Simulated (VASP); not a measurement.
# Mg16O17 (a cell with a defect) in VASP: single point with LDA

Aim: the single point of Mg16O17 (a cell with a defect) with LDA.

Program: VASP 6.6.1. These are calculated values, not measurements. Logs are shortened: lines on timing, memory, paths and dates and some standing lists are left out, and cuts for length are marked.

## Step 1: The cell of the first run

The cell holds a defect, 33 atoms: a = 7.369 Å, b = 7.369 Å, c = 7.369 Å, α = 109.47°, β = 109.47°, γ = 109.47°.

## Step 2: Single point, LDA

File INCAR:

```
  PREC = Accurate
  ENCUT = 520
  EDIFF = 1E-6
  ISMEAR = -1
  SIGMA = 0.01
  LREAL = Auto
  LASPH = True
  NELM = 120
  ALGO = Normal
  ISIF = 2
  LWAVE = False
  LCHARG = True
  LELF = True
  LVHAR = True
  NBANDS = 89
  GGA_COMPAT = False
```

File KPOINTS:

```
Automatic mesh
0
Gamma
  1 1 1
  0.25 0.25 0.25
```

File POSCAR:

```
Mg16O17
1.0
   -4.2543812303      4.2543812303      4.2543812303
    4.2543812303     -4.2543812303      4.2543812303
    4.2543812303      4.2543812303     -4.2543812303
Mg O
16 17
Direct
    0.0074460600      0.0069129591      0.0078325204
    0.0074529409      0.2572683818      0.7574874124
    0.0074457775      0.5068934570      0.5078252727
    0.0074504102      0.7565453303      0.2581955059
    0.2578106930      0.0069180164      0.7574740060
    0.2412512771      0.2407137951      0.5065116329
    0.2412801376      0.5055904392      0.2416610059
    0.2578089204      0.7565431987      0.0078381235
    0.5074529025      0.0069299456      0.5078424701
    0.5061360534      0.2407073066      0.2416397826
    0.5074417299      0.5068906078      0.0078251167
    0.5087279241      0.7730817290      0.7740148361
    0.7570935718      0.0069135912      0.2582002477
    0.7571048434      0.2572724002      0.0078383423
    0.7736374024      0.5082217409      0.7740171469
    0.7736253254      0.7730789254      0.5091318315
    0.0074432996      0.0069028303      0.5078347106
   -0.0083729725      0.2504949197      0.2514245968
    0.0074562405      0.5069066594      0.0078438995
    0.0232642946      0.7633095195      0.7642355240
    0.2510366835     -0.0089143821      0.2514185680
    0.2510320938      0.2504874270     -0.0079928033
    0.2587493465      0.5069003261      0.7565272064
    0.2587488174      0.7556074495      0.5078433313
    0.5074458494      0.0068993221      0.0078314808
    0.5074575346      0.2582141572      0.7565331553
    0.4102610043      0.4096629899      0.4106275050
    0.5074612547      0.7556100917      0.2591392809
    0.7638643145      0.0227259942      0.7642492349
    0.7561424015      0.2582125866      0.5078400716
    0.7561478061      0.5068996291      0.2591349359
    0.7638486708      0.7633080155      0.0236451809
    0.6046358511      0.6041182736      0.6050467337
```

Potentials or basis: VASP PAW LDA potentials, release 64 (Mg, O).

Run with:

```console
$ cat potpaw_LDA.64/Mg/POTCAR potpaw_LDA.64/O/POTCAR > POTCAR
$ mpirun -np 1 vasp_std > vasp.out
```

OUTCAR:

```text
PREC = Accurate
   ENCUT = 520
   EDIFF = 1E-6
   ISMEAR = -1
   LREAL = Auto
   LASPH = True
   NELM = 120
   ISIF = 2

 ion  position               nearest neighbor table
   1  0.007  0.007  0.008-  29 2.14  22 2.14  18 2.14  21 2.14  32 2.14  20 2.14   7 3.00   6 3.00
                            10 3.00  15 3.00  16 3.00  12 3.00   2 3.01  14 3.01  13 3.01   5 3.01
   2  0.007  0.257  0.757-  22 2.06  29 2.06  19 2.13  17 2.13  23 2.14  30 2.14   7 2.91  16 2.91
                            15 2.92   6 2.92   8 3.00   3 3.00  13 3.00  11 3.01   9 3.01  14 3.01
   3  0.007  0.507  0.508-  18 2.12  20 2.12  31 2.13  23 2.13  24 2.13  30 2.13   4 3.00   2 3.00
                            13 3.01  14 3.01   8 3.01   5 3.01   6 3.01   7 3.01  15 3.01  16 3.01
   4  0.007  0.757  0.258-  21 2.06  32 2.06  19 2.13  17 2.13  24 2.14  31 2.14   6 2.91  15 2.91
                            16 2.92   7 2.92  14 3.00   5 3.00   3 3.00   9 3.01  11 3.01   8 3.01
   5  0.258  0.007  0.757-  22 2.06  20 2.06  17 2.13  25 2.13  24 2.14  26 2.14  10 2.91  16 2.91
                            12 2.92   6 2.92   9 3.00   4 3.00  14 3.00  11 3.01   3 3.01   2 3.01
   6  0.241  0.241  0.507-  27 1.93  17 2.00  23 2.13  26 2.13  18 2.19  21 2.19  33 2.74  13 2.91
                             4 2.91   5 2.92   2 2.92   1 3.00   3 3.01   9 3.01  11 3.02   7 3.19
   7  0.241  0.506  0.242-  27 1.93  19 2.00  28 2.13  24 2.13  22 2.19  18 2.19  33 2.74   2 2.91
                            14 2.91   8 2.92   4 2.92   1 3.00  11 3.01   3 3.01   9 3.02   6 3.19
   8  0.258  0.757  0.008-  21 2.06  20 2.06  19 2.13  25 2.13  28 2.14  23 2.14  10 2.91  15 2.91
                            12 2.92   7 2.92   2 3.00  11 3.00  13 3.00   9 3.01   3 3.01   4 3.01
   9  0.507  0.007  0.508-  21 2.12  29 2.12  26 2.13  30 2.13  24 2.13  28 2.13   5 3.00  13 3.00
[... 10 lines left out ...]
                            15 2.92  10 2.92   4 3.00  11 3.00   5 3.00   3 3.01   9 3.01   2 3.01
  15  0.774  0.508  0.774-  33 1.93  19 2.00  30 2.13  26 2.13  20 2.19  32 2.19  27 2.74   8 2.91
                             4 2.91   2 2.92  14 2.92   1 3.00   3 3.01  11 3.01   9 3.02  16 3.19
  16  0.774  0.773  0.509-  33 1.93  17 2.00  28 2.13  31 2.13  20 2.19  29 2.19  27 2.74   5 2.91
                             2 2.91   4 2.92  13 2.92   1 3.00   3 3.01   9 3.01  11 3.02  15 3.19
  17  0.007  0.007  0.508-  16 2.00   6 2.00   5 2.13  13 2.13   4 2.13   2 2.13
  18  0.992  0.250  0.251-  14 2.06  13 2.06   3 2.12   1 2.14   6 2.19   7 2.19
  19  0.007  0.507  0.008-   7 2.00  15 2.00  14 2.13   2 2.13   8 2.13   4 2.13
  20  0.023  0.763  0.764-   8 2.06   5 2.06   3 2.12   1 2.14  15 2.19  16 2.19
  21  0.251  0.991  0.251-   8 2.06   4 2.06   9 2.12   1 2.14  10 2.19   6 2.19
  22  0.251  0.250  0.992-   2 2.06   5 2.06  11 2.12   1 2.14   7 2.19  10 2.19
  23  0.259  0.507  0.757-  12 2.13   6 2.13   3 2.13  11 2.13   2 2.14   8 2.14
  24  0.259  0.756  0.508-  12 2.13   7 2.13   3 2.13   9 2.13   5 2.14   4 2.14
  25  0.507  0.007  0.008-  12 1.99  10 2.00   8 2.13  13 2.13   5 2.13  14 2.13
  26  0.507  0.258  0.757-  15 2.13   6 2.13   9 2.13  11 2.13   5 2.14  14 2.14
  27  0.410  0.410  0.411-  33 1.43  10 1.93   6 1.93   7 1.93  15 2.74  16 2.74  12 2.74
  28  0.507  0.756  0.259-  16 2.13   7 2.13  11 2.13   9 2.13  13 2.14   8 2.14
  29  0.764  0.023  0.764-   2 2.06  14 2.06   9 2.12   1 2.14  16 2.19  12 2.19
  30  0.756  0.258  0.508-  15 2.13  10 2.13   9 2.13   3 2.13  13 2.14   2 2.14
  31  0.756  0.507  0.259-  16 2.13  10 2.13   3 2.13  11 2.13  14 2.14   4 2.14
  32  0.764  0.763  0.024-   4 2.06  13 2.06  11 2.12   1 2.14  15 2.19  12 2.19
  33  0.605  0.604  0.605-  27 1.43  12 1.93  15 1.93  16 1.93   7 2.74   6 2.74  10 2.74

  LATTYP: Found a body centered cubic cell.
 ALAT       =     8.5087624606

  Lattice vectors:

 A1 = (  -4.2543812303,   4.2543812303,   4.2543812303)
 A2 = (   4.2543812303,  -4.2543812303,   4.2543812303)
 A3 = (   4.2543812303,   4.2543812303,  -4.2543812303)

Analysis of symmetry for initial positions (statically):
=====================================================================
 Subroutine PRICEL returns:
 Original cell was already a primitive cell.

 Routine SETGRP: Setting up the symmetry group for a
 body centered cubic supercell.

 Subroutine GETGRP returns: Found  1 space group operations
 (whereof  1 operations were pure point group operations)
 out of a pool of 48 trial point group operations.

The static configuration has the point symmetry C_1 .

Analysis of symmetry for dynamics (positions and initial velocities):
=====================================================================
 Subroutine PRICEL returns:
 Original cell was already a primitive cell.

 Routine SETGRP: Setting up the symmetry group for a
 body centered cubic supercell.

 Subroutine GETGRP returns: Found  1 space group operations
 (whereof  1 operations were pure point group operations)
 out of a pool of 48 trial point group operations.

The dynamic configuration has the point symmetry C_1 .

 Subroutine INISYM returns: Found  1 space group operations
 (whereof  1 operations are pure point group operations),
 and found     1 'primitive' translations
[... 98 lines left out ...]
     0.117525904  0.000000000  0.117525904     0.000000000  1.000000000  0.000000000
     0.117525904  0.117525904  0.000000000     0.000000000  0.000000000  1.000000000

  Length of vectors
     0.166206727  0.166206727  0.166206727

  Shift w.r.t. Gamma in fractional coordinates (k-lattice)
     0.250000000  0.250000000  0.250000000

 Subroutine IBZKPT returns following result:
 ===========================================

 Found      1 irreducible k-points:

 Following reciprocal coordinates:
            Coordinates               Weight
  0.250000  0.250000  0.250000      2.000000
   k-points           NKPTS =      1   k-points in BZ     NKDIM =      1   number of bands    NBANDS=     89
   number of dos      NEDOS =    301   number of ions     NIONS =     33
   total plane-waves  NPLWV = 175616
   dimension x,y,z NGX =    56 NGY =   56 NGZ =   56
   dimension x,y,z NGXF=   112 NGYF=  112 NGZF=  112
   ions per type =              16  17
   NGX,Y,Z   is equivalent  to a cutoff of  12.63, 12.63, 12.63 a.u.
   NGXF,Y,Z  is equivalent  to a cutoff of  25.27, 25.27, 25.27 a.u.
 SYSTEM =  unknown system
   PREC   = accura    normal or accurate (medium, high low for compatibility)
   ISTART =      0    job   : 0-new  1-cont  2-samecut
   ICHARG =      2    charge: 1-file 2-atom 10-const
   ISPIN  =      1    spin polarized calculation?
   LNONCOLLINEAR =      F non collinear calculations
   LSORBIT =      F    spin-orbit coupling
   LASPH  =      T    aspherical Exc in radial PAW
   ENCUT  =  520.0 eV  38.22 Ry    6.18 a.u.  13.70 13.70 13.70*2*pi/ulx,y,z
   NELM   =    120;   NELMIN=  2; NELMDL= -5     # of ELM steps
   EDIFF  = 0.1E-05   stopping-criterion for ELM
   LREAL  =      T    real-space projection
   EDIFFG = 0.1E-04   stopping-criterion for IOM
   NSW    =      0    number of steps for IOM
   IBRION =     -1    ionic relax: 0-MD 1-quasi-New 2-CG
   NFREE  =      0    steps in history (QN), initial steepest desc. (CG)
   ISIF   =      2    stress and relaxation
   ISYM   =      2    0-nonsym 1-usesym 2-fastsym
   POTIM  = 0.5000    time-step for ionic-motion
   TEBEG  =    0.0;   TEEND  =   0.0 temperature during run
   PSTRESS=    0.0 pullay stress
   NELECT =     134.0000    total number of electrons
   NUPDOWN=      -1.0000    fix difference up-down
   EMIN   =  10.00;   EMAX   =-10.00  energy-range for DOS
   EFERMI =   0.00;   METHOD = LEGACY
   ISMEAR =    -1;   SIGMA  =   0.01  broadening in eV -4-tet -1-fermi 0-gaus
   EFERMI_NEDOS =   21; number of points for ismear=-14 and -15
   IALGO  =     38    algorithm
   IMIX   =      4    mixing-type and parameters
     AMIX     =   0.40;   BMIX     =  1.00
     AMIX_MAG =   1.60;   BMIX_MAG =  1.00
  volume/ion in A,a.u.               =       9.33        62.99
  Fermi-wavevector in a.u.,A,eV,Ry     =   1.240471  2.344151 20.936222  1.538769
  Thomas-Fermi vector in A             =   2.374910
   LORBIT       =      0    0 simple, 1 ext, 2 COOP (PROOUT), +10 PAW based schemes
   GGA     = CA    functional components
   LHFCALC =     F    Hartree Fock is set to
   AEXX    =    0.0000 exact exchange contribution
   IVDW    =     0    specifies the selected vdW correction
   LEPSILON=     F    determine dielectric tensor
   LRPA    =     F    only Hartree local field effects (RPA)
 non-spin polarized calculation
  energy-cutoff  :      520.00
  volume of cell :      308.01
 maximum number of plane-waves:      8280
 NGX is ok and might be reduce to    54

 number of electron     134.0000026 magnetization

 Free energy of the ion-electron system (eV)
  ---------------------------------------------------
  ext. energy  EPLUGINS =         0.00000000
  ---------------------------------------------------
  free energy    TOTEN  =      -218.15248421 eV

  energy without entropy =     -218.15248421  energy(sigma->0) =     -218.15248421

 E-fermi :   3.3853     XC(G=0): -11.5731

 val. band max:        3.0824838600   @ k =   0.2500   0.2500   0.2500
 cond. band min:       8.3371940979   @ k =   0.2500   0.2500   0.2500
 fundamental gap:      5.2547102379
 Fermi energy:         3.3852914591

 k-point     1 :       0.2500    0.2500    0.2500
  band No.  band energies     occupation
      1     -18.1887      2.00000
      2     -13.5779      2.00000
      3     -13.5779      2.00000
      4     -13.5670      2.00000
      5     -13.1044      2.00000
      6     -12.8632      2.00000
[... 71 lines left out ...]
     78      12.1258      0.00000
     79      12.2384      0.00000
 [bands above 79 left out]

------------------------ aborting loop because EDIFF is reached ----------------------------------------

  FORCE on cell =-STRESS in cart. coord.  units (eV):
  Direction    XX          YY          ZZ          XY          YZ          ZX
  --------------------------------------------------------------------------------------
  -------------------------------------------------------------------------------------
  Total      -10.0631898    -10.0707288    -10.0600375      3.0007612      3.0007817      3.0003510
  in kB      -52.3452217    -52.3844370    -52.3288244     15.6089185     15.6090254     15.6067848
  external PRESSURE =     -52.3528277 kB  Pullay stress =       0.0000000 kB

 VOLUME and BASIS-vectors are now :
 -----------------------------------------------------------------------------
  energy-cutoff  :      520.00
  volume of cell :      308.01
      direct lattice vectors                 reciprocal lattice vectors
    -4.254381230  4.254381230  4.254381230     0.000000000  0.117525904  0.117525904
     4.254381230 -4.254381230  4.254381230     0.117525904  0.000000000  0.117525904
     4.254381230  4.254381230 -4.254381230     0.117525904  0.117525904  0.000000000

 POSITION                                       TOTAL-FORCE (eV/Angst)
 -----------------------------------------------------------------------------------
      0.03105      0.03559      0.02777        -0.001629     -0.000521     -0.001901
      4.28545      2.15983     -2.09641        -0.001132      0.030949     -0.033248
      4.28532      0.03564      0.02771         0.000530     -0.000692     -0.000966
      4.28540     -2.08847      2.15187        -0.001062     -0.033358      0.031140
      2.15519      4.28998     -2.09633         0.030795     -0.000229     -0.034210
      2.15261      2.15718     -0.10443        -0.029419     -0.029147      0.033753
[... 25 lines left out ...]
      0.09830      0.10290      6.39651         0.017422      0.016122     -0.005339
      2.57190      2.57630      2.56840        -0.027000     -0.026745     -0.025983
 -----------------------------------------------------------------------------------
    total drift:                                0.019237      0.016182      0.034607

  FREE ENERGIE OF THE ION-ELECTRON SYSTEM (eV)
  ---------------------------------------------------
  free  energy   TOTEN  =      -218.1524842098 eV

  energy  without entropy=     -218.1524842098  energy(sigma->0) =     -218.15248421
```

Run time: 55 s. Hardware: 1 thread of Intel Xeon (Emerald Rapids), shared host; peak memory 0.32 GiB.

Results:

| Property | Result |
| --- | --- |
| Free energy | -218.1525 eV |
| Pressure | -5.2 GPa |
| Largest force | 0.055 eV/Å |
| Band gap on the k mesh | 5.25 eV |

Forces in eV/Å, atoms in the order of the input:
```
Mg  -0.002 -0.001 -0.002
Mg  -0.001  0.031 -0.033
Mg   0.001 -0.001 -0.001
Mg  -0.001 -0.033  0.031
Mg   0.031  0.000 -0.034
Mg  -0.029 -0.029  0.034
Mg  -0.029  0.034 -0.030
Mg   0.031 -0.034 -0.001
Mg  -0.002  0.000 -0.002
Mg   0.033 -0.029 -0.030
Mg   0.000  0.000  0.000
Mg  -0.035  0.030  0.030
Mg  -0.034 -0.001  0.030
Mg  -0.033  0.031 -0.002
Mg   0.030 -0.036  0.029
Mg   0.030  0.029 -0.036
O    0.002  0.002  0.004
O    0.001 -0.016 -0.018
O    0.002  0.002  0.003
O   -0.007  0.016  0.016
O   -0.016  0.001 -0.015
O   -0.018 -0.018  0.003
O    0.011  0.003 -0.008
O    0.009 -0.007  0.002
O    0.003  0.002  0.003
O    0.002  0.012 -0.009
O    0.029  0.022  0.030
O    0.002 -0.008  0.009
O    0.018 -0.009  0.017
O   -0.008  0.013  0.002
O   -0.008  0.003  0.010
O    0.017  0.016 -0.005
O   -0.027 -0.027 -0.026
```

Stress tensor (GPa, compression positive):
```
-5.23  1.56  1.56
 1.56 -5.24  1.56
 1.56  1.56 -5.23
```

Caveat: the k points lie up to 1.04 Å⁻¹ apart.
